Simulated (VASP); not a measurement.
Write the native input for VASP 6.6.1 that does the following.

```
Task                   : single point
Functional             : LDA
Potentials or basis    : VASP PAW LDA potentials, release 64 (Li_sv, F)
Cutoff                 : 750 eV
k mesh                 : 10 × 10 × 10
Occupations            : gaussian, width 0.02 eV
Spin                   : no spin polarisation
Dipole correction      : no
Further INCAR settings : ALGO = Normal; EDIFF = 1e-06; NBANDS = 12
```

The structure of LiF lies in POSCAR:

```
LiF
1.0
    0.0000000000      1.9544544216      1.9544544216
    1.9544544216      0.0000000000      1.9544544216
    1.9544544216      1.9544544216      0.0000000000
Li F
1 1
Direct
    0.0000000000      0.0000000000      0.0000000000
    0.5000000000      0.5000000000      0.5000000000
```

The input as run:

INCAR

```
SYSTEM = LiF
ALGO = Normal
EDIFF = 1E-6
ENCUT = 750
GGA_COMPAT = .FALSE.
ISIF = 2
ISMEAR = 0
LASPH = .TRUE.
LCHARG = .FALSE.
LREAL = .FALSE.
LWAVE = .FALSE.
NBANDS = 12
NELM = 120
PREC = Accurate
SIGMA = 0.02
```

KPOINTS

```
k-points
0
G
  10 10 10
  0 0 0
```

Potentials or basis: VASP PAW LDA potentials, release 64 (Li_sv, F).

The run is started by

```console
$ cat potpaw_LDA.64/Li_sv/POTCAR potpaw_LDA.64/F/POTCAR > POTCAR
$ mpirun -np 1 vasp_std > vasp.out
```

Results of the run:

```yaml
Pressure: -0.5 GPa
Band_gap_on_the_k_mesh: 9.68 eV
```

Wall time 8.1 s on 1 thread of Intel Xeon 8481C, with other jobs on the host, peak memory 0.14 GiB.
